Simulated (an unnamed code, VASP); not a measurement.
# One calculation of Si4Ru, two programs

File INCAR:

```
PREC     = Accurate       # precision mode
ENCUT    = 520            # plane-wave cutoff, eV
EDIFF    = 1E-7           # SCF threshold, eV
ISMEAR   = 0              # smearing method
SIGMA    = 0.1            # smearing width, eV
LREAL    = F              # projectors in reciprocal space
LASPH    = T              # aspherical terms in the spheres
NELM     = 150            # most SCF steps
ALGO     = Normal         # electronic algorithm
ISIF     = 2              # what is computed and relaxed
LWAVE    = F              # write WAVECAR
LCHARG   = F              # write CHGCAR
ISPIN    = 2              # spin polarisation
MAGMOM   = 0 0 0 0 1      # initial moments
LORBIT   = 11             # projections on sites
LMAXMIX  = 4              # l up to which the mixer works
GGA      = PE             # functional
NBANDS   = 27             # bands
```

Contents of KPOINTS:

```
regular mesh
0
Gamma
  6 6 2
```

The input POSCAR:

```
Si4Ru
1.0
    3.0071955711      0.0000000000      0.0000000000
    0.0000000000      3.0071955711      0.0000000000
    0.0000000000      0.0000000000      8.1919992716
Si Ru
4 1
Direct
    0.5000000000      0.5000000000      0.8482284175
    0.5000000000      0.5000000000      0.1517715825
    0.0000000000      0.0000000000      0.3214988750
    0.0000000000      0.0000000000      0.6785011250
    0.5000000000      0.5000000000      0.5000000000
```

Input for the unnamed code:

```yaml
crystal:
  lattice:
    - [3.0071955711, 0.0, 0.0]
    - [0.0, 3.0071955711, 0.0]
    - [0.0, 0.0, 8.1919992716]
  atoms:
    - { symbol: Si, position: [0.5, 0.5, 0.8482284175] }
    - { symbol: Si, position: [0.5, 0.5, 0.1517715825] }
    - { symbol: Si, position: [0.0, 0.0, 0.321498875] }
    - { symbol: Si, position: [0.0, 0.0, 0.678501125] }
    - { symbol: Ru, position: [0.5, 0.5, 0.5], spin: 1.0 }
basis:
  ecutwfc: 420
kpoints:
  mp_grid: { grid: [6, 6, 2] }
hamiltonian:
  xc: pbe
scf:
  occupations: { method: gaussian, width: 0.1 }
  lower_state_search: "off"
output:
  forces: true
  stress: true
  eigenvalues: true
  populations: true
magnetization:
  spin_polarized: true
```

Alike in both runs: task single point; functional PBE; k mesh 6 × 6 × 2; occupations gaussian, width 0.1 eV; collinear spin.

```csv
,VASP,unnamed code
version,VASP 6.6.1,unnamed code
potentials or method,"VASP PAW PBE potentials, release 64 (Si, Ru_pv)","scalar-relativistic, plane waves, PAW"
plane-wave cutoff (eV),520,420
valence electrons in the cell,30,32
```

VASP gave:

- gap on the k mesh at the Fermi level (eV): none
- pressure (GPa): 0.0
- traceless stress, the component that is largest in VASP (GPa): 0.19
- rms of the force components (eV/Å): 0.006
- net moment per atom (μB): 0.00

**Question.** Which values does the unnamed code return?

**Answer.** gap on the k mesh at the Fermi level (eV): none; pressure (GPa): 0.1; traceless stress, the component that is largest in VASP (GPa): 0.20; rms of the force components (eV/Å): 0.006; net moment per atom (μB): 0.00.

Atom by atom the forces differ by 0.002 eV/Å (rms over components). A gap of «none» marks a metal or a gap that the smearing closes. VASP's potentials hold 30 valence electrons a cell and the unnamed code's 32, so a difference there can come from the potentials and not from the codes. The unnamed code's warnings: seeded moment not kept.

The k mesh is coarse, so the values compare programs but aren't converged.

How long it took:

- unnamed code: 12 s of wall time on 1 thread of an Intel Xeon Platinum 8259CL (Skylake/Cascade Lake), started by `dft run input.yaml --threads 1 --pin off --max-ram 2560MiB --backend cpu --events-out ev --progress --plain --runs-dir out`.

Each run was timed once on a shared host, so it is rough. A time includes anything else that the run computed. The unnamed code was a development build.
